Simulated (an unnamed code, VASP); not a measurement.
This is a calculation of SiNi3 for VASP 6.6.1.

Contents of INCAR:

```
PREC     = Accurate       # precision mode
ENCUT    = 690            # plane-wave cutoff, eV
EDIFF    = 1E-6           # SCF threshold, eV
ISMEAR   = -1             # smearing method
SIGMA    = 0.05           # smearing width, eV
LREAL    = False          # projectors in reciprocal space
LASPH    = True           # aspherical terms in the spheres
NELM     = 200            # most SCF steps
ALGO     = Normal         # electronic algorithm
ISIF     = 2              # what is computed and relaxed
LWAVE    = False          # write WAVECAR
LCHARG   = True           # write CHGCAR
ISPIN    = 2              # spin polarisation
MAGMOM   = 1 1 1 0        # initial moments
LORBIT   = 11             # projections on sites
LMAXMIX  = 4              # l up to which the mixer works
GGA      = PE             # functional
LELF     = True           # ELF
LVHAR    = True         
NBANDS   = 41             # bands
GGA_COMPAT= False
```

The input KPOINTS:

```
Automatic mesh
0
Gamma
  8 8 8
```

Contents of POSCAR:

```
SiNi3
1.0
    3.5420000000      0.0000000000      0.0000000000
    0.0000000000      3.5420000000      0.0000000000
    0.0000000000      0.0000000000      3.5420000000
Ni Si
3 1
Direct
    0.5000000000      0.5000000000      0.0000000000
    0.5000000000      0.0000000000      0.5000000000
    0.0000000000      0.5000000000      0.5000000000
    0.0000000000      0.0000000000      0.0000000000
```

Potentials or basis: VASP PAW PBE potentials, release 64 (Ni_sv_GW, Si).

The run is started by

```bash
$ cat potpaw_PBE.64/Ni_sv_GW/POTCAR potpaw_PBE.64/Si/POTCAR > POTCAR
$ mpirun -np 1 vasp_std > vasp.out
```

Set up the same calculation for the unnamed code. Potentials there: unnamed-code PAW.

As run (the cutoff follows the program's own potentials):

input.yaml

```yaml
crystal:
  lattice:
    - [3.542, 0.0, 0.0]
    - [0.0, 3.542, 0.0]
    - [0.0, 0.0, 3.542]
  atoms:
    - { symbol: Ni, position: [0.5, 0.5, 0.0], spin: 1.0 }
    - { symbol: Ni, position: [0.5, 0.0, 0.5], spin: 1.0 }
    - { symbol: Ni, position: [0.0, 0.5, 0.5], spin: 1.0 }
    - { symbol: Si, position: [0.0, 0.0, 0.0] }
hamiltonian:
  xc: pbe
  pseudopotentials: { kind: paw }
magnetization:
  spin_polarized: true
kpoints:
  mp_grid: { grid: [8, 8, 8] }
scf:
  occupations: { method: fermi_dirac, width: 0.05 }
output:
  forces: true
  stress: true
  eigenvalues: true
```

Potentials or basis: unnamed-code PAW.

Run with:

```console
$ dft run input.yaml --threads 2 --pin off --max-ram 5632MiB --backend cpu --events-out ev --progress --plain --runs-dir out
```

Both were run:

|  | VASP | unnamed code | unnamed code less VASP |
| --- | --- | --- | --- |
| gap on the k mesh at the Fermi level (eV) | none | none | - |
| pressure (GPa) | -6.7 | -6.0 | +0.70 |
| net moment per atom (μB) | 0.00 | 0.00 | 0.000 |

A gap of «none» marks a metal or a gap that the smearing closes.

Run times:

- unnamed code: 6.3 s of wall time on 2 threads of an Arm Neoverse V1, started by `dft run input.yaml --threads 2 --pin off --max-ram 5632MiB --backend cpu --events-out ev --progress --plain --runs-dir out`.

Each time is that of a single run on a host shared with other jobs, which can slow it. A run may also have computed things that aren't shown. The unnamed code was a development build. These times show the scale of the cost.
